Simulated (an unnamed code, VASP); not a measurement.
## Two plane-wave programs on Sn2PW3

```
Sn P W
1.0
     6.30749    0.00000    0.00000
    -3.15374    5.46245    0.00000
     0.00000    0.00000    3.57150
Sn P W
2 1 3
Direct
  0.33333 0.66667 0.50000
  0.66667 0.33333 0.50000
  0.00000 0.00000 0.00000
  0.50000 0.00000 0.00000
  0.00000 0.50000 0.00000
  0.50000 0.50000 0.00000
```

Alike in both runs: task relaxation of cell and atoms; functional PBE; k mesh 3 × 3 × 6; occupations gaussian, width 0.1 eV; no spin polarisation.

|  | VASP | unnamed code |
| --- | --- | --- |
| version | VASP 6.6.1 | unnamed code |
| potentials or method | VASP PAW PBE potentials, release 64 (Sn_d, P, W_sv) | scalar-relativistic, plane waves, PAW |
| plane-wave cutoff (eV) | 600 | 420 |
| valence electrons in the cell | 75 | 75 |

```csv
,VASP,unnamed code,unnamed code less VASP
"gap on the k mesh at the Fermi level, each at its own relaxed structure (eV)",none,none,-
relaxed volume (Å³/atom),20.47,20.48,+0.015
relaxed length of the cell vector where the two differ most in proportion (Å),4.892,4.897,+0.0049
```

A gap of «none» marks a metal or a gap that the smearing closes.

The k mesh is coarse, so the values compare programs but aren't converged. Spin-orbit coupling is off throughout.

Cost of the runs:

|  | VASP | unnamed code |
| --- | --- | --- |
| wall time | not given | 58 s |
| run on | 1 core | 1 thread |
| processor | Intel Xeon Platinum 8488C (Sapphire Rapids) | Arm Neoverse V2 |
| launch command | `mpirun -np 1 vasp_std > vasp.out` | `dft run input.yaml --threads 1 --pin off --max-ram 2560MiB --backend cpu --events-out ev --progress --plain --runs-dir out` |

Each time is that of a single run on a host shared with other jobs, which can slow it. The unnamed code's time covers its whole relaxation, of 13 steps. The unnamed code was a development build. These times show the scale of the cost.
